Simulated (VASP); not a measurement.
Wanted: the native input for a VASP 6.6.1 run.

- Task: relaxation of cell and atoms
- Functional: PBEsol
- Dispersion: D3(BJ)
- Potentials or basis: VASP PAW PBE potentials, release 64 (As)
- Cutoff: 500 eV
- k mesh: 10 × 10 × 10
- Occupations: gaussian, width 0.01 eV
- Spin: no spin polarisation
- Dipole correction: no
- Further INCAR settings: ALGO = Normal; EDIFF = 1e-07; IBRION = 2; EDIFFG = -0.002; NSW = 100; ISIF = 3

The structure of As lies in POSCAR:

```
As
1.0
    1.8808548662     -5.2753311015      0.0000000000
    1.8808548662      5.2753311015      0.0000000000
    0.0000000000      0.0000000000      4.0379203252
As
4
Direct
    0.3848492735      0.6151507265      0.9543401605
    0.6151507265      0.3848492735      0.0456598395
    0.1151507265      0.8848492735      0.4543401605
    0.8848492735      0.1151507265      0.5456598395
```

These files were run (other wordings do the same):

INCAR

```
SYSTEM = As
ALGO = Normal ; EDIFF = 1E-7
EDIFFG = -0.002 ; ENCUT = 500
GGA = PS ; GGA_COMPAT = .False.
IBRION = 2 ; ISIF = 3
ISMEAR = 0 ; IVDW = 12
LASPH = .True. ; LCHARG = .False.
LREAL = .False. ; LWAVE = .False.
NELM = 120 ; NELMIN = 4
NSW = 100 ; PREC = Accurate
SIGMA = 0.01
```

KPOINTS

```
k-points
0
Gamma
  10 10 10
  0 0 0
```

Potentials or basis: VASP PAW PBE potentials, release 64 (As).

Run with:

```bash
$ cat potpaw_PBE.64/As/POTCAR > POTCAR
$ mpirun -np 1 vasp_std > vasp.out
```

It gave:

| Item | Value |
| --- | --- |
| Relaxed volume | 20.14 Å³/atom |
| Relaxed cell | a = 5.595 Å, b = 5.595 Å, c = 4.085 Å, α = 90.00°, β = 90.00°, γ = 140.95° |
| Space group after relaxing (to 0.1 Å) | Cmce (No. 64) |
| Energy gained by relaxing | 1.0 meV/atom |
| Ionic steps | 13 |
| Pressure after relaxing | 0.0 GPa |
| Band gap on the k mesh | zero (bands 10 and 11 overlap by 0.55 eV) |
| Dispersion energy per atom | -0.392 eV |

Caveat: the PAW data sets were made with another functional, which shifts forces and pressure a little.

It took 28 min on 1 thread of Oxide Virtual Turin-like Processor (shared host), peak memory 0.31 GiB.
